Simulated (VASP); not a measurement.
Input of a VASP 6.6.1 run:

INCAR

```
PREC     = Accurate       # precision mode
ENCUT    = 520            # plane-wave cutoff, eV
EDIFF    = 1E-6           # SCF threshold, eV
ISMEAR   = 0              # smearing method
SIGMA    = 0.15           # smearing width, eV
LREAL    = F              # projectors in reciprocal space
LASPH    = T              # aspherical terms in the spheres
NELM     = 60             # most SCF steps
ALGO     = Normal         # electronic algorithm
ISIF     = 2              # what is computed and relaxed
LWAVE    = F              # write WAVECAR
LCHARG   = F              # write CHGCAR
NBANDS   = 14             # bands
```

KPOINTS

```
regular mesh
0
Gamma
  20 20 20
```

Contents of POSCAR:

```
TiB
1.0
    0.0000000000      2.1010000000      2.0379700000
    2.1010000000      0.0000000000      2.0379700000
    2.1010000000      2.1010000000      0.0000000000
Ti B
1 1
Direct
    0.7500000000      0.7500000000      0.7500000000
    0.0000000000      0.0000000000      0.0000000000
```

Potentials or basis: VASP PAW LDA potentials, release 64 (Ti_sv, B).

The run is started by

```bash
$ cat potpaw_LDA.64/Ti_sv/POTCAR potpaw_LDA.64/B/POTCAR > POTCAR
$ mpirun -np 1 vasp_std > vasp.out
```

Problem. Estimate the pressure.

Solution. 118.7 GPa.

Problem. What does it give for the band gap on the k mesh?

Solution. Zero (an odd number of electrons rules out a gap without spin polarisation).

Stress tensor (GPa, compression positive):
```
121.13   0.00   0.00
  0.00 121.13   0.00
  0.00   0.00 113.69
```

Caveat: the cell differs from its parent crystal (strain -0.0300 x Voigt [0, 0, 1, 0, 0, 0]); the stress differs along the axes, from 114 to 121 GPa; an odd number of electrons without spin polarisation forces a metal; a magnetic or distorted state may lie lower.

Timing: the LDA single point behind this (2 atoms in its input) needed 54 s of wall time on one MPI rank of Intel Xeon 6975P-C (Granite Rapids). The host was shared with other jobs.
